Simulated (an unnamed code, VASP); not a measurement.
# Co in VASP and in the unnamed code

The input INCAR:

```
SYSTEM = Co
PREC = Accurate
ENCUT = 520
EDIFF = 1E-6
ISMEAR = -1
SIGMA = 0.3
LREAL = .FALSE.
LASPH = .TRUE.
NELM = 150
ALGO = Normal
ISIF = 2
LWAVE = .FALSE.
LCHARG = .TRUE.
ISPIN = 2
MAGMOM = 3.2 3.2
LORBIT = 11
LMAXMIX = 4
GGA = RE
LELF = .TRUE.
LVHAR = .TRUE.
NBANDS = 20
```

Contents of KPOINTS:

```
Automatic mesh
0
G
  13 13 7
  0 0 0
```

The input POSCAR:

```
Co
1.0
    2.4208680830      0.0000000000      0.0000000000
   -1.2104340415      2.0965331650      0.0000000000
    0.0000000000      0.0000000000      3.9294452464
Co
2
Direct
    0.3333333333      0.6666666667      0.2500000000
    0.6666666667      0.3333333333      0.7500000000
```

Input for the unnamed code:

```yaml
crystal:
  lattice:
    - [2.420868082960156, 0.0, 0.0]
    - [-1.210434041480078, 2.096533164968356, 0.0]
    - [0.0, 0.0, 3.929445246406452]
  atoms:
    - { symbol: Co, position: [0.3333333333333333, 0.6666666666666666, 0.25], spin: 3.2 }
    - { symbol: Co, position: [0.6666666666666666, 0.3333333333333333, 0.75], spin: 3.2 }
basis:
  ecutwfc: 630.0
  xc_grid: 3
kpoints:
  mp_grid:
    grid: [13, 13, 7]
hamiltonian:
  xc: revpbe
magnetization:
  spin_polarized: true
scf:
  n_extra_bands: 12
  occupations:
    method: fermi_dirac
    width: 0.3
```

Alike in both runs: task single point; functional revPBE; k mesh 13 × 13 × 7; occupations fermi-dirac, width 0.3 eV; collinear spin.

|  | VASP | unnamed code |
| --- | --- | --- |
| version | VASP 6.6.1 | unnamed code |
| potentials or method | VASP PAW PBE potentials, release 64 (Co), cutoff 520 eV | plane waves, PAW |
| valence electrons in the cell | 18 | 34 |

The unnamed code gave:

| Quantity | Value |
| --- | --- |
| net moment per atom (μB) | 1.20 |
| size of the moment on the site where the two differ most (μB) | 1.25 |

Task: What did VASP give for the same quantities?

Result: net moment per atom (μB): 1.19; size of the moment on the site where the two differ most (μB): 1.20.

VASP's potentials were made for PBE, not for revPBE. Site moments also hang on the region over which each program counts them. VASP's potentials hold 18 valence electrons a cell and the unnamed code's 34, so a difference there can come from the potentials and not from the codes. The unnamed code's warnings: given moment on shells.
